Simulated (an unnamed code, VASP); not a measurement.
# SnSe2: VASP beside the unnamed code

```
CELL_PARAMETERS angstrom
7.45349 0.00000 0.00000
0.00000 7.45349 0.00000
0.00000 0.00000 5.70460
ATOMIC_POSITIONS crystal
Sn 0.00000 0.00000 0.00000
Sn 0.50000 0.50000 0.00000
Se 0.25001 0.25001 0.00000
Se 0.74999 0.74999 0.00000
Se 0.74999 0.25001 0.00000
Se 0.25001 0.74999 0.00000
```

Alike in both runs: functional PBE; k mesh 4 × 4 × 4; occupations gaussian, width 0.1 eV; no spin polarisation.

The unnamed code relaxed the structure, and its values are those at the end. VASP's run is a single point on that final structure, the one shown.

```csv
,VASP,unnamed code
version,VASP 6.6.1,unnamed code
potentials or method,"VASP PAW PBE potentials, release 64 (Sn_d, Se)","scalar-relativistic, plane waves, PAW"
plane-wave cutoff (eV),520,420
valence electrons in the cell,52,92
```

|  | VASP | unnamed code | unnamed code less VASP |
| --- | --- | --- | --- |
| gap on the k mesh at the Fermi level (eV) | 0.21 | 0.21 | 0.000 |
| least direct gap on the mesh (eV) | 0.24 | 0.24 | +0.001 |
| pressure (GPa) | 0.1 | 0.1 | -0.01 |

VASP's potentials hold 52 valence electrons a cell and the unnamed code's 92, so a difference there can come from the potentials and not from the codes.

Run times:

- unnamed code: 73 s of wall time on 1 thread of an AMD EPYC 9R45 (Zen 5), started by `dft run input.yaml --threads 1 --pin off --max-ram 2560MiB --backend cpu --events-out ev --progress --plain --runs-dir out`.

Each run was timed once on a shared host, so it is rough. The unnamed code's time covers its whole relaxation, of 9 steps. The unnamed code was a development build.
